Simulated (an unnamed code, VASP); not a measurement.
ZnSbO: VASP beside the unnamed code

```
CELL_PARAMETERS angstrom
3.66631 0.00000 0.00000
-1.83316 3.17512 0.00000
0.00000 0.00000 3.74243
ATOMIC_POSITIONS crystal
Zn 0.00000 0.00000 0.00000
Sb 0.66667 0.33333 0.50000
O 0.33333 0.66667 0.00000
```

Change from the starting cell: species swapped into the DyHSe type (P-6m2, No. 187).

Alike in both runs: task relaxation of cell and atoms; functional PBE; k mesh 6 × 6 × 4; occupations gaussian, width 0.1 eV; no spin polarisation.

```csv
,VASP,unnamed code
version,VASP 6.6.1,unnamed code
potentials or method,"VASP PAW PBE potentials, release 64 (Zn, Sb, O), cutoff 600 eV","scalar-relativistic, plane waves, PAW"
valence electrons in the cell,23,33
```

|  | VASP | unnamed code | unnamed code less VASP |
| --- | --- | --- | --- |
| gap on the k mesh at the Fermi level, each at its own relaxed structure (eV) | none | none | - |
| relaxed volume (Å³/atom) | 17.41 | 22.83 | +5.422 |
| relaxed length of the cell vector where the two differ most in proportion (Å) | 5.340 | 7.397 | +2.0574 |

A gap of «none» marks a metal or a gap that the smearing closes. One of these differences is far larger than is usual between the two programs; its cause wasn't traced. VASP's potentials hold 23 valence electrons a cell and the unnamed code's 33, so a difference there can come from the potentials and not from the codes.

The k mesh is coarse, so the values compare programs but aren't converged. Neither program's run includes spin-orbit coupling. Noted on VASP's run: the volume moved by over 15 %.

How long it took:

- unnamed code: 157 s of wall time on 1 thread of an Intel Xeon at 2.7 GHz, started by `dft run input.yaml --threads 1 --pin off --max-ram 2560MiB --backend cpu --events-out ev --progress --plain --runs-dir out`.

Each run was timed once on a host shared with other jobs, which can slow it. The unnamed code's time covers its whole relaxation, of 29 steps. The unnamed code was a development build.
